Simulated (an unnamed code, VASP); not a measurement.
# Two plane-wave programs on CuH2

Contents of INCAR:

```
ALGO     = Normal         # electronic algorithm
EDIFF    = 1E-6           # SCF threshold, eV
EDIFFG   = -0.04          # ionic threshold
ENCUT    = 600            # plane-wave cutoff, eV
GGA      = PE             # functional
IBRION   = 2              # ionic algorithm
ISIF     = 3              # what is computed and relaxed
ISMEAR   = 0              # smearing method
LASPH    = T              # aspherical terms in the spheres
LCHARG   = F              # write CHGCAR
LREAL    = F              # projectors in reciprocal space
LWAVE    = F              # write WAVECAR
NELM     = 60             # most SCF steps
NSW      = 90             # ionic steps
PREC     = Accurate       # precision mode
SIGMA    = 0.1            # smearing width, eV
```

File KPOINTS:

```
k-points
0
Gamma
  4 4 6
```

POSCAR

```
CuH2
1.0
    4.3414169500      0.0000000000      0.0000000000
    0.0000000000      4.3414169500      0.0000000000
    0.0000000000      0.0000000000      3.1412752800
Cu H
2 4
Direct
    0.0000000000      0.0000000000      0.9774031000
    0.5000000000      0.5000000000      0.9774031000
    0.3027007900      0.8027007900      0.0477362700
    0.6972992100      0.1972992100      0.0477362700
    0.1972992100      0.3027007900      0.0477362700
    0.8027007900      0.6972992100      0.0477362700
```

Input for the unnamed code:

```yaml
crystal:
  lattice:
    - [4.34141695, 0.0, 0.0]
    - [0.0, 4.34141695, 0.0]
    - [0.0, 0.0, 3.14127528]
  atoms:
    - { symbol: Cu, position: [0.0, 0.0, 0.9774031] }
    - { symbol: Cu, position: [0.5, 0.5, 0.9774031] }
    - { symbol: H, position: [0.30270079, 0.80270079, 0.04773627] }
    - { symbol: H, position: [0.69729921, 0.19729921, 0.04773627] }
    - { symbol: H, position: [0.19729921, 0.30270079, 0.04773627] }
    - { symbol: H, position: [0.80270079, 0.69729921, 0.04773627] }
basis:
  ecutwfc: 420
kpoints:
  mp_grid: { grid: [4, 4, 6] }
hamiltonian:
  xc: pbe
scf:
  occupations: { method: gaussian, width: 0.1 }
  lower_state_search: "off"
output:
  forces: true
  stress: true
  eigenvalues: true
relax:
  adjacent_minimum: "off"
  f_tol: 0.04
  max_steps: 70
  cell: { stress_tol: 0.4 }
```

Alike in both runs: task relaxation of cell and atoms; functional PBE; k mesh 4 × 4 × 6; occupations gaussian, width 0.1 eV; no spin polarisation.

|  | VASP | unnamed code |
| --- | --- | --- |
| version | VASP 6.6.1 | unnamed code |
| potentials or method | VASP PAW PBE potentials, release 64 (Cu, H) | scalar-relativistic, plane waves, PAW |
| plane-wave cutoff (eV) | 600 | 420 |
| valence electrons in the cell | 26 | 42 |

|  | VASP | unnamed code | unnamed code less VASP |
| --- | --- | --- | --- |
| gap on the k mesh at the Fermi level, each at its own relaxed structure (eV) | none | none | - |
| relaxed volume (Å³/atom) | 9.51 | 9.56 | +0.056 |
| relaxed length of the cell vector where the two differ most in proportion (Å) | 4.481 | 4.506 | +0.0253 |

A gap of «none» marks a metal or a gap that the smearing closes. VASP's potentials hold 26 valence electrons a cell and the unnamed code's 42, so a difference there can come from the potentials and not from the codes.

The k mesh is coarse, so the values compare programs but aren't converged.

Run times:

|  | unnamed code | VASP |
| --- | --- | --- |
| wall time | 29 s | not given |
| run on | 1 thread | 1 core |
| processor | Intel Xeon Platinum 8488C (Sapphire Rapids) | Intel Xeon 6975P-C (Granite Rapids) |
| launch command | `dft run input.yaml --threads 1 --pin off --max-ram 2560MiB --backend cpu --events-out ev --progress --plain --runs-dir out` | `mpirun -np 1 vasp_std > vasp.out` |

Each run was timed once on a shared host, so it is rough. The unnamed code's time covers its whole relaxation, of 9 steps. The unnamed code was a development build. These times show the scale of the cost.
